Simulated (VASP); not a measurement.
# KTmH4 (Cmmm) in VASP: single point with PBE

Aim: the single point of KTmH4 with PBE.

Program: VASP 6.6.1. These are calculated values, not measurements. Logs are shortened: lines on timing, memory, paths and dates and some standing lists are left out, and cuts for length are marked.

## 1. The cell of the first run

The structure is orthorhombic, space group Cmmm (No. 65). Conventional cell: a = 4.643 Å, b = 6.825 Å, c = 4.314 Å, α = 90.00°, β = 90.00°, γ = 90.00°. Within 3.2 Å of K (site symmetry mmm) lie 10 H at 2.43 to 2.52 Å and 4 Tm at 3.17 Å. Within 3.0 Å of Tm (site symmetry mmm) lie 10 H at 2.25 to 2.60 Å. H (site symmetry m2m) has 3 H at 1.96 to 2.50 Å and 2 Tm at 2.37 Å and 3 K at 2.43 to 2.52 Å within 2.6 Å. Within 3.0 Å of H (site symmetry m2m) lie 3 Tm at 2.25 to 2.60 Å and 5 H at 2.32 to 2.57 Å and 2 K at 2.45 Å.

The cell was generated, and may not be a known phase.

## 2. Single point, PBE

Contents of INCAR:

```
PREC = Accurate
ENCUT = 690
EDIFF = 1E-6
ISMEAR = 0
SIGMA = 0.1
LREAL = False
LASPH = True
NELM = 300
ALGO = All
ISIF = 2
LWAVE = False
LCHARG = True
GGA = PE
LVHAR = True
NBANDS = 27
GGA_COMPAT = False
LMAXMIX = 6
ISEARCH = 1
KPAR = 4
```

Contents of KPOINTS:

```
regular mesh
0
Gamma
  4 4 4
```

Contents of POSCAR:

```
KTmH4
1.0
    2.3216444800     -3.4127246493      0.0000000000
    2.3216444800      3.4127246493      0.0000000000
    0.0000000000      0.0000000000      4.3140653906
K Tm H
1 1 4
Direct
    0.0000000000      0.0000000000      0.0000000000
    0.5000000000      0.5000000000      0.5000000000
    0.6436415448      0.3563584552      0.0000000000
    0.1699986961      0.8300013039      0.5000000000
    0.8300013039      0.1699986961      0.5000000000
    0.3563584552      0.6436415448      0.0000000000
```

Potentials or basis: VASP PAW PBE potentials, release 64 (K_sv, Tm, H).

The run is started by

```console
$ cat potpaw_PBE.64/K_sv/POTCAR potpaw_PBE.64/Tm/POTCAR potpaw_PBE.64/H/POTCAR > POTCAR
$ mpirun -np 4 vasp_std > vasp.out
```

OUTCAR:

```text
PREC = Accurate
   ENCUT = 690
   EDIFF = 1E-6
   ISMEAR = 0
   LREAL = False
   LASPH = True
   NELM = 300
   ISIF = 2
   GGA = PE

 ion  position               nearest neighbor table
   1  0.000  0.000  0.000-   2 3.17   2 3.17   2 3.17   2 3.17
   2  0.500  0.500  0.500-   4 2.25   5 2.25   1 3.17   1 3.17   1 3.17   1 3.17
   3  0.644  0.356  0.000-
   4  0.170  0.830  0.500-   2 2.25
   5  0.830  0.170  0.500-   2 2.25
   6  0.356  0.644  0.000-

  LATTYP: Found a base centered orthorhombic cell.
 ALAT       =     4.6432889600
 B/A-ratio  =     1.4699600558
 C/A-ratio  =     0.9290969026

  Lattice vectors:

 A1 = (   2.3216444800,  -3.4127246493,   0.0000000000)
 A2 = (   2.3216444800,   3.4127246493,   0.0000000000)
 A3 = (   0.0000000000,   0.0000000000,   4.3140653906)

Analysis of symmetry for initial positions (statically):
=====================================================================
 Subroutine PRICEL returns:
 Original cell was already a primitive cell.

 Routine SETGRP: Setting up the symmetry group for a
 base centered orthorhombic supercell.

 Subroutine GETGRP returns: Found  8 space group operations
 (whereof  8 operations were pure point group operations)
 out of a pool of  8 trial point group operations.

The static configuration has the point symmetry D_2h.

Analysis of symmetry for dynamics (positions and initial velocities):
=====================================================================
 Subroutine PRICEL returns:
 Original cell was already a primitive cell.

 Routine SETGRP: Setting up the symmetry group for a
 base centered orthorhombic supercell.

 Subroutine GETGRP returns: Found  8 space group operations
 (whereof  8 operations were pure point group operations)
 out of a pool of  8 trial point group operations.

The dynamic configuration has the point symmetry D_2h.

 Subroutine INISYM returns: Found  8 space group operations
 (whereof  8 operations are pure point group operations),
 and found     1 'primitive' translations

----------------------------------------------------------------------------------------

                                     Primitive cell

  volume of cell :      68.3618

  direct lattice vectors                    reciprocal lattice vectors
     2.321644480 -3.412724649  0.000000000     0.215364585 -0.146510502  0.000000000
     2.321644480  3.412724649  0.000000000     0.215364585  0.146510502  0.000000000
     0.000000000  0.000000000  4.314065391     0.000000000  0.000000000  0.231799917

  length of vectors
     4.127556495  4.127556495  4.314065391     0.260475011  0.260475011  0.231799917

  position of ions in fractional coordinates (direct lattice)
     0.000000000  0.000000000  0.000000000
     0.500000000  0.500000000  0.500000000
     0.643641545  0.356358455  0.000000000
     0.169998696  0.830001304  0.500000000
     0.830001304  0.169998696  0.500000000
     0.356358455  0.643641545  0.000000000

  ion indices of the primitive-cell ions
   primitive index   ion index
                 1           1
                 2           2
                 3           3
                 4           4
                 5           5
                 6           6

----------------------------------------------------------------------------------------

 KPOINTS: regular mesh

Automatic generation of k-mesh.
 Grid dimensions read from file:
 generate k-points for:    4    4    4

 Generating k-lattice:

  Cartesian coordinates                     Fractional coordinates (reciprocal lattice)
     0.053841146 -0.036627625  0.000000000     0.250000000  0.000000000  0.000000000
     0.053841146  0.036627625  0.000000000     0.000000000  0.250000000  0.000000000
     0.000000000  0.000000000  0.057949979     0.000000000  0.000000000  0.250000000

  Length of vectors
     0.065118753  0.065118753  0.057949979

  Shift w.r.t. Gamma in fractional coordinates (k-lattice)
     0.000000000  0.000000000  0.000000000

 Subroutine IBZKPT returns following result:
 ===========================================

 Found     21 irreducible k-points:

 Following reciprocal coordinates:
            Coordinates               Weight
  0.000000  0.000000  0.000000      1.000000
  0.250000  0.000000  0.000000      4.000000
  0.500000  0.000000  0.000000      2.000000
  0.250000  0.250000  0.000000      2.000000
  0.500000  0.250000  0.000000      4.000000
 -0.250000  0.250000  0.000000      2.000000
[... 13 lines left out ...]
 -0.250000  0.250000  0.500000      2.000000
  0.500000  0.500000  0.500000      1.000000
   k-points           NKPTS =     21   k-points in BZ     NKDIM =     21   number of bands    NBANDS=     27
   number of dos      NEDOS =    301   number of ions     NIONS =      6
   total plane-waves  NPLWV =  51840
   dimension x,y,z NGX =    36 NGY =   36 NGZ =   40
   dimension x,y,z NGXF=    72 NGYF=   72 NGZF=   80
   ions per type =               1   1   4
   NGX,Y,Z   is equivalent  to a cutoff of  14.50, 14.50, 15.41 a.u.
   NGXF,Y,Z  is equivalent  to a cutoff of  29.00, 29.00, 30.83 a.u.
 SYSTEM =  unknown system
   PREC   = accura    normal or accurate (medium, high low for compatibility)
   ISTART =      0    job   : 0-new  1-cont  2-samecut
   ICHARG =      2    charge: 1-file 2-atom 10-const
   ISPIN  =      1    spin polarized calculation?
   LNONCOLLINEAR =      F non collinear calculations
   LSORBIT =      F    spin-orbit coupling
   LASPH  =      T    aspherical Exc in radial PAW
   ENCUT  =  690.0 eV  50.71 Ry    7.12 a.u.   8.84  8.84  9.24*2*pi/ulx,y,z
   NELM   =    300;   NELMIN=  2; NELMDL= -5     # of ELM steps
   EDIFF  = 0.1E-05   stopping-criterion for ELM
   LREAL  =      F    real-space projection
   EDIFFG = 0.1E-04   stopping-criterion for IOM
   NSW    =      0    number of steps for IOM
   IBRION =     -1    ionic relax: 0-MD 1-quasi-New 2-CG
   NFREE  =      0    steps in history (QN), initial steepest desc. (CG)
   ISIF   =      2    stress and relaxation
   ISYM   =      2    0-nonsym 1-usesym 2-fastsym
   POTIM  = 0.5000    time-step for ionic-motion
   TEBEG  =    0.0;   TEEND  =   0.0 temperature during run
   PSTRESS=    0.0 pullay stress
   NELECT =      36.0000    total number of electrons
   NUPDOWN=      -1.0000    fix difference up-down
   EMIN   =  10.00;   EMAX   =-10.00  energy-range for DOS
   EFERMI =   0.00;   METHOD = LEGACY
   ISMEAR =     0;   SIGMA  =   0.10  broadening in eV -4-tet -1-fermi 0-gaus
   EFERMI_NEDOS =   21; number of points for ismear=-14 and -15
   IALGO  =     58    algorithm
   IMIX   =      4    mixing-type and parameters
     AMIX     =   0.40;   BMIX     =  1.00
     AMIX_MAG =   1.60;   BMIX_MAG =  1.00
  volume/ion in A,a.u.               =      11.39        76.89
  Fermi-wavevector in a.u.,A,eV,Ry     =   1.322019  2.498254 23.779376  1.747735
  Thomas-Fermi vector in A             =   2.451731
   LORBIT       =      0    0 simple, 1 ext, 2 COOP (PROOUT), +10 PAW based schemes
   GGA     = PE    functional components
   LHFCALC =     F    Hartree Fock is set to
   AEXX    =    0.0000 exact exchange contribution
   IVDW    =     0    specifies the selected vdW correction
   LEPSILON=     F    determine dielectric tensor
   LRPA    =     F    only Hartree local field effects (RPA)
 non-spin polarized calculation
 Gauss-broadening in eV      SIGMA  =   0.10
  energy-cutoff  :      690.00
  volume of cell :       68.36
 maximum number of plane-waves:      2844
   NGX = 17   NGY = 17   NGZ = 19

 number of electron      36.0000005 magnetization

 Free energy of the ion-electron system (eV)
  ---------------------------------------------------
  ext. energy  EPLUGINS =         0.00000000
  ---------------------------------------------------
  free energy    TOTEN  =       -18.30158915 eV

  energy without entropy =      -18.20903502  energy(sigma->0) =      -18.25531208

 E-fermi :   0.8124     XC(G=0):  -9.7616

 val. band max:        0.7883687164   @ k =   0.2500   0.0000   0.0000
 cond. band min:       0.8156854778   @ k =   0.5000   0.5000   0.2500
 fundamental gap:      0.0273167613
 Fermi energy:         0.8123960073

 k-point     1 :       0.0000    0.0000    0.0000
  band No.  band energies     occupation
      1     -48.7194      2.00000
      2     -28.3960      2.00000
      3     -22.0998      2.00000
      4     -22.0245      2.00000
      5     -21.8482      2.00000
      6     -12.0545      2.00000
[... 19 lines left out ...]
     26       8.3974      0.00000
     27       9.2513      0.00000

 k-point     2 :       0.2500    0.0000    0.0000
  band No.  band energies     occupation
      1     -48.7185      2.00000
      2     -28.3925      2.00000
      3     -22.1104      2.00000
      4     -22.0186      2.00000
      5     -21.8713      2.00000
      6     -12.1833      2.00000
[... 19 lines left out ...]
     26       8.9185      0.00000
     27       9.1125      0.00000

 k-point     3 :       0.5000    0.0000    0.0000
  band No.  band energies     occupation
      1     -48.7176      2.00000
      2     -28.3891      2.00000
      3     -22.1242      2.00000
      4     -22.0127      2.00000
      5     -21.8904      2.00000
      6     -12.3266      2.00000
[... 19 lines left out ...]
     26       8.8426      0.00000
     27       8.8744      0.00000

 k-point     4 :       0.2500    0.2500    0.0000
  band No.  band energies     occupation
      1     -48.7176      2.00000
      2     -28.3890      2.00000
      3     -22.1176      2.00000
      4     -22.0127      2.00000
      5     -21.8979      2.00000
      6     -12.2846      2.00000
[... 19 lines left out ...]
     26       7.4718      0.00000
     27       9.2610      0.00000

 k-point     5 :       0.5000    0.2500    0.0000
  band No.  band energies     occupation
      1     -48.7170      2.00000
      2     -28.3821      2.00000
      3     -22.1274      2.00000
      4     -22.0123      2.00000
      5     -21.9239      2.00000
      6     -12.2226      2.00000
[... 19 lines left out ...]
     26       8.7895      0.00000
     27      10.0615      0.00000

 k-point     6 :      -0.2500    0.2500    0.0000
  band No.  band energies     occupation
      1     -48.7179      2.00000
      2     -28.3856      2.00000
      3     -22.1167      2.00000
      4     -22.0182      2.00000
      5     -21.9011      2.00000
      6     -12.0840      2.00000
[... 354 lines left out ...]
      1     -48.7167      2.00000
      2     -28.3756      2.00000
      3     -22.1416      2.00000
      4     -22.0881      2.00000
      5     -21.8900      2.00000
      6     -12.2090      2.00000
[... 19 lines left out ...]
     26       9.1477      0.00000
     27      10.0067      0.00000

 k-point    19 :       0.5000    0.2500    0.5000
  band No.  band energies     occupation
      1     -48.7161      2.00000
      2     -28.3742      2.00000
      3     -22.1344      2.00000
      4     -22.0736      2.00000
      5     -21.9151      2.00000
      6     -12.2373      2.00000
[... 19 lines left out ...]
     26       9.3768      0.00000
     27      10.3685      0.00000

 k-point    20 :      -0.2500    0.2500    0.5000
  band No.  band energies     occupation
      1     -48.7170      2.00000
      2     -28.3839      2.00000
      3     -22.1068      2.00000
      4     -22.0635      2.00000
      5     -21.8934      2.00000
      6     -12.3018      2.00000
[... 19 lines left out ...]
     26       8.4282      0.00000
     27       8.8646      0.00000

 k-point    21 :       0.5000    0.5000    0.5000
  band No.  band energies     occupation
      1     -48.7155      2.00000
      2     -28.3727      2.00000
      3     -22.1232      2.00000
      4     -22.0588      2.00000
      5     -21.9438      2.00000
      6     -12.2703      2.00000
[... 19 lines left out ...]
     26       8.7402      0.00000
     27      10.2176      0.00000

------------------------ aborting loop because EDIFF is reached ----------------------------------------

  FORCE on cell =-STRESS in cart. coord.  units (eV):
  Direction    XX          YY          ZZ          XY          YZ          ZX
  --------------------------------------------------------------------------------------
  -------------------------------------------------------------------------------------
  Total        1.3511808      0.1539930      1.8488635      0.0000000      0.0000000      0.0000000
  in kB       31.6672509      3.6090918     43.3313020      0.0000000      0.0000000      0.0000000
  external PRESSURE =      26.2025482 kB  Pullay stress =       0.0000000 kB

 VOLUME and BASIS-vectors are now :
 -----------------------------------------------------------------------------
  energy-cutoff  :      690.00
  volume of cell :       68.36
      direct lattice vectors                 reciprocal lattice vectors
     2.321644480 -3.412724649  0.000000000     0.215364585 -0.146510502  0.000000000
     2.321644480  3.412724649  0.000000000     0.215364585  0.146510502  0.000000000
     0.000000000  0.000000000  4.314065391     0.000000000  0.000000000  0.231799917

 POSITION                                       TOTAL-FORCE (eV/Angst)
 -----------------------------------------------------------------------------------
      0.00000      0.00000      0.00000        -0.000000      0.000000      0.000000
      2.32164      0.00000      2.15703         0.000000      0.000000      0.000000
      2.32164     -0.98042      0.00000        -0.000000      0.305187      0.000000
      2.32164      2.25241      2.15703        -0.000000     -0.058735      0.000000
      2.32164     -2.25241      2.15703        -0.000000      0.058735     -0.000000
      2.32164      0.98042      0.00000        -0.000000     -0.305187      0.000000
 -----------------------------------------------------------------------------------
    total drift:                                0.000000      0.000000      0.000000

  FREE ENERGIE OF THE ION-ELECTRON SYSTEM (eV)
  ---------------------------------------------------
  free  energy   TOTEN  =       -18.3015891491 eV

  energy  without entropy=      -18.2090247095  energy(sigma->0) =      -18.25530693
```

Run time: 3.4 min. Hardware: 4 MPI ranks of Intel Xeon Platinum 8259CL at 2.50GHz (Skylake/Cascade Lake), shared host; peak memory 0.3 GiB.

Results:

```yaml
Free_energy: -18.3016 eV
Pressure: 2.6 GPa
Largest_force: 0.305 eV/Å
Band_gap_on_the_k_mesh: zero (bands 18 and 19 overlap by 0.70 eV)
```

Forces in eV/Å, atoms in the order of the input:
```
K    0.000  0.000  0.000
Tm   0.000  0.000  0.000
H    0.000  0.305  0.000
H    0.000 -0.059  0.000
H    0.000  0.059  0.000
H    0.000 -0.305  0.000
```

Stress tensor (GPa, compression positive):
```
3.17 0.00 0.00
0.00 0.36 0.00
0.00 0.00 4.33
```

Caveat: the k points lie up to 0.41 Å⁻¹ apart, too coarse for converged energies and pressures of a metal; spin-orbit coupling is left out, which moves the levels of the heavy elements; semilocal functionals describe open f shells poorly, which spoils levels, moments and volumes.

The gap in the log of VASP goes by the Fermi energy; the results here count the filled bands.